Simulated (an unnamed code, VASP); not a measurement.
# ZnO in VASP and in the unnamed code

Contents of INCAR:

```
  ALGO = Normal
  EDIFF = 1E-6
  ENCUT = 1340
  GGA = PS
  GGA_COMPAT = False
  ISIF = 2
  ISMEAR = 0
  LASPH = True
  LCHARG = False
  LREAL = False
  LWAVE = False
  NBANDS = 26
  NELM = 120
  PREC = Accurate
  SIGMA = 0.05
```

File KPOINTS:

```
k-points
0
Gamma
  9 9 6
```

POSCAR

```
ZnO
1.0
    3.1754479730      0.0000000000      0.0000000000
   -1.5877239865      2.7500186130      0.0000000000
    0.0000000000      0.0000000000      5.3992141884
Zn O
2 2
Direct
    0.3333333333      0.6666666667      0.0015754469
    0.6666666667      0.3333333333      0.5015754469
    0.3333333333      0.6666666667      0.4257754335
    0.6666666667      0.3333333333      0.9257754335
```

Input for the unnamed code:

```yaml
crystal:
  lattice:
    - [3.175447973, 0.0, 0.0]
    - [-1.5877239865, 2.750018613, 0.0]
    - [0.0, 0.0, 5.3992141884]
  atoms:
    - { symbol: Zn, position: [0.3333333333, 0.6666666667, 0.0015754469] }
    - { symbol: Zn, position: [0.6666666667, 0.3333333333, 0.5015754469] }
    - { symbol: O, position: [0.3333333333, 0.6666666667, 0.4257754335] }
    - { symbol: O, position: [0.6666666667, 0.3333333333, 0.9257754335] }
basis:
  ecutwfc: 520.0
kpoints:
  mp_grid: { grid: [9, 9, 6] }
hamiltonian:
  xc: pbesol
  pseudopotentials: { kind: paw, paw: { folder: soft_1 } }
scf:
  occupations: { method: gaussian, width: 0.05 }
output:
  forces: true
  stress: true
  eigenvalues: true
```

Alike in both runs: task single point; functional PBEsol; k mesh 9 × 9 × 6; occupations gaussian, width 0.05 eV; no spin polarisation.

```csv
,VASP,unnamed code
version,VASP 6.6.1,unnamed code
potentials or method,"VASP PAW PBE potentials, release 64 (Zn, O_h)","scalar-relativistic, plane waves, PAW"
plane-wave cutoff (eV),1340,520
valence electrons in the cell,36,36
```

```csv
,VASP,unnamed code,unnamed code less VASP
gap on the k mesh at the Fermi level (eV),0.72,0.72,0.000
least direct gap on the mesh (eV),0.72,0.72,0.000
pressure (GPa),7.6,6.7,-0.85
"traceless stress, the component that is largest in VASP (GPa)",-14.42,-13.76,+0.660
rms of the force components (eV/Å),0.457,0.439,-0.0188
```

VASP's potentials were made for PBE, not for PBEsol, and the unnamed code warns of the same on its side. Atom by atom the forces differ by 0.019 eV/Å (rms over components). With one functional, cell and mesh, what is left measures potentials, basis and numerics.

Cost of the runs:

|  | VASP | unnamed code |
| --- | --- | --- |
| wall time | not given | 16 s |
| run on | 1 core | 1 thread |
| processor | Intel Xeon Platinum 8259CL (Skylake/Cascade Lake) | Arm Neoverse N1 |
| launch command | `mpirun -np 1 vasp_std > vasp.out` | `dft run input.yaml --threads 1 --pin off --max-ram 2048MiB --backend cpu --events-out ev --progress --plain --runs-dir out` |

Each time is that of a single run on a shared host, so it is rough. A run may also have computed things that aren't shown. The unnamed code was a development build. These times show the scale of the cost.
